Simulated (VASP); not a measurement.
Here is a VASP 6.6.1 calculation.

File POSCAR:

```
TiSi2
1.0
    1.7648783266     -6.7602688724      0.0000000000
    1.7648783266      6.7602688724      0.0000000000
    0.0000000000      0.0000000000      3.5663750729
Ti Si
2 4
Direct
    0.8967703197      0.1032296803      0.7500000000
    0.1032296803      0.8967703197      0.2500000000
    0.5582836185      0.4417163815      0.7500000000
    0.4417163815      0.5582836185      0.2500000000
    0.2496388039      0.7503611961      0.7500000000
    0.7503611961      0.2496388039      0.2500000000
```

File INCAR.step1:

```
PREC = Accurate
ENCUT = 520
ISMEAR = -1
SIGMA = 0.15
LREAL = False
LASPH = True
NELM = 60
NBANDS = 29
GGA = PE
ALGO = Normal
EDIFF = 1E-4
LWAVE = True
LCHARG = False
```

The input INCAR.step2:

```
PREC = Accurate
ENCUT = 520
EDIFF = 1E-6
ISMEAR = -1
SIGMA = 0.15
LREAL = False
LASPH = True
NELM = 60
ALGO = Normal
ISIF = 2
LWAVE = False
LCHARG = True
METAGGA = R2SCAN
LMIXTAU = True
LELF = True
LVHAR = True
NBANDS = 29
ISTART = 1
```

KPOINTS

```
regular mesh
0
Gamma
  10 10 10
```

Potentials or basis: VASP PAW PBE potentials, release 64 (Ti_sv, Si).

Launch:

```console
$ cat potpaw_PBE.64/Ti_sv/POTCAR potpaw_PBE.64/Si/POTCAR > POTCAR
$ cp INCAR.step1 INCAR
$ mpirun -np 1 vasp_std > vasp.out
$ cp INCAR.step2 INCAR
$ mpirun -np 1 vasp_std > vasp.out
```

Question: Estimate the largest force.

Answer: 0.014 eV/Å.

Question: Predict the band gap on the k mesh.

Answer: Zero (bands 20 and 21 overlap by 1.04 eV).

Question: Estimate the pressure.

Answer: 0.2 GPa.

Stress tensor (GPa, compression positive):
```
0.18 0.00 0.00
0.00 0.27 0.00
0.00 0.00 0.10
```

Caveat: the PAW data sets were made with another functional, which shifts forces and pressure a little.

The r2SCAN single point behind this (6 atoms in its input) took 78 min (wall time) on one MPI rank of Intel Xeon 8259CL. The host was shared with other jobs, which can slow a run.
